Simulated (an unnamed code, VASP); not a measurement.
One calculation of CaBr, two programs

The input INCAR:

```
PREC = Accurate
ENCUT = 520
EDIFF = 1E-6
ISMEAR = 1
SIGMA = 0.1
LREAL = False
LASPH = True
NELM = 60
ALGO = Normal
ISIF = 2
LWAVE = False
LCHARG = False
GGA = PE
NBANDS = 16
```

File KPOINTS:

```
regular mesh
0
Gamma
  10 10 8
```

The input POSCAR:

```
CaBr
1.0
    3.9170223800      0.0000000000      0.0000000000
   -1.9585111900      3.3922408900      0.0000000000
    0.0000000000      0.0000000000      4.3410340000
Ca Br
1 1
Direct
    0.0073697596      0.0147395193      0.0000000000
    0.3333333302      0.6666666706      0.5000000000
```

Input for the unnamed code:

```yaml
crystal:
  lattice:
    - [3.91702238, 0.0, 0.0]
    - [-1.95851119, 3.39224089, 0.0]
    - [0.0, 0.0, 4.341034]
  atoms:
    - { symbol: Ca, position: [0.007369759639917554, 0.014739519279835111, 0.0] }
    - { symbol: Br, position: [0.3333333301926833, 0.6666666705972051, 0.5] }
basis:
  ecutwfc: 489.804952427784
kpoints:
  mp_grid:
    grid: [10, 10, 8]
    shift: [0.0, 0.0, 0.0]
scf:
  occupations:
    method: cold
output:
  forces: true
```

Alike in both runs: task single point; functional PBE; k mesh 10 × 10 × 8; no spin polarisation.

|  | VASP | unnamed code |
| --- | --- | --- |
| version | VASP 6.6.1 | unnamed code |
| potentials or method | VASP PAW PBE potentials, release 64 (Ca_sv, Br), cutoff 520 eV | plane waves, PAW |
| occupations | methfessel-paxton of order 1, width 0.1 eV | cold |
| valence electrons in the cell | 17 | 17 |

The unnamed code gave:

| Item | Value |
| --- | --- |
| rms of the force components (eV/Å) | 0.028 |

**Question.** Which values does VASP return?

**Answer.** rms of the force components (eV/Å): 0.029.

Atom by atom the forces differ by 0.001 eV/Å (rms over components).
